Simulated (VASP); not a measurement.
Wanted: the native input for a VASP 6.6.1 run.

```yaml
Task: single point
Functional: HSE06
Potentials_or_basis: VASP PAW PBE potentials, release 64 (K_sv, F)
Cutoff: 520 eV
k_mesh: 6 × 6 × 6
Occupations: gaussian, width 0.01 eV
Spin: no spin polarisation
Dipole_correction: no
Grid_for_exact_exchange_PRECFOCK: Normal
Further_INCAR_settings: ALGO = Normal; EDIFF = 1e-06; NBANDS = 15
Share_of_exact_exchange: 0.25
Screening_parameter: 0.2079 1/Å
```

The system is KF.

```
K F
1.0
     0.00000    2.65896    2.65896
     2.65896    0.00000    2.65896
     2.65896    2.65896    0.00000
K F
1 1
Direct
  0.00000 0.00000 0.00000
  0.50000 0.50000 0.50000
```

One way to write it, as run:

POSCAR

```
KF
1.0
    0.0000000000      2.6589605677      2.6589605677
    2.6589605677      0.0000000000      2.6589605677
    2.6589605677      2.6589605677      0.0000000000
K F
1 1
Direct
    0.0000000000      0.0000000000      0.0000000000
    0.5000000000      0.5000000000      0.5000000000
```

INCAR.step1

```
SYSTEM = KF
ALGO     = Normal         ! electronic algorithm
EDIFF    = 1E-5           ! SCF threshold, eV
ENCUT    = 520            ! plane-wave cutoff, eV
GGA      = PE             ! functional
ISIF     = 2              ! what is computed and relaxed
ISMEAR   = 0              ! smearing method
LASPH    = .True.         ! aspherical terms in the spheres
LCHARG   = .False.        ! write CHGCAR
LREAL    = .False.        ! projectors in reciprocal space
LWAVE    = .True.         ! write WAVECAR
NBANDS   = 15             ! bands
NELM     = 80             ! most SCF steps
PREC     = Accurate       ! precision mode
SIGMA    = 0.01           ! smearing width, eV
```

INCAR.step2

```
SYSTEM = KF
ALGO     = Normal         ! electronic algorithm
EDIFF    = 1E-6           ! SCF threshold, eV
ENCUT    = 520            ! plane-wave cutoff, eV
GGA      = PE             ! functional
HFSCREEN = 0.2079         ! screening, 1/A
ISIF     = 2              ! what is computed and relaxed
ISMEAR   = 0              ! smearing method
ISTART   = 1            
LASPH    = .True.         ! aspherical terms in the spheres
LCHARG   = .False.        ! write CHGCAR
LHFCALC  = .True.         ! exact exchange
LREAL    = .False.        ! projectors in reciprocal space
LWAVE    = .False.        ! write WAVECAR
NBANDS   = 15             ! bands
NELM     = 80             ! most SCF steps
PREC     = Accurate       ! precision mode
PRECFOCK = Normal       
SIGMA    = 0.01           ! smearing width, eV
```

KPOINTS

```
k-points
0
Gamma
  6 6 6
  0 0 0
```

Potentials or basis: VASP PAW PBE potentials, release 64 (K_sv, F).

Run with:

```sh
$ cat potpaw_PBE.64/K_sv/POTCAR potpaw_PBE.64/F/POTCAR > POTCAR
$ cp INCAR.step1 INCAR
$ mpirun -np 1 vasp_std > vasp.out
$ cp INCAR.step2 INCAR
$ mpirun -np 1 vasp_std > vasp.out
```

Results of the run:

```json
{
 "Pressure": "1.1 GPa",
 "Band gap on the k mesh": "8.24 eV"
}
```

Caveat: the PAW data sets were made with another functional, which shifts forces and pressure a little.

Wall time 41 min on 1 thread of Intel(R) Xeon(R) Platinum 8259CL CPU @ 2.50GHz (Skylake/Cascade Lake) (shared host), peak memory 0.28 GiB.
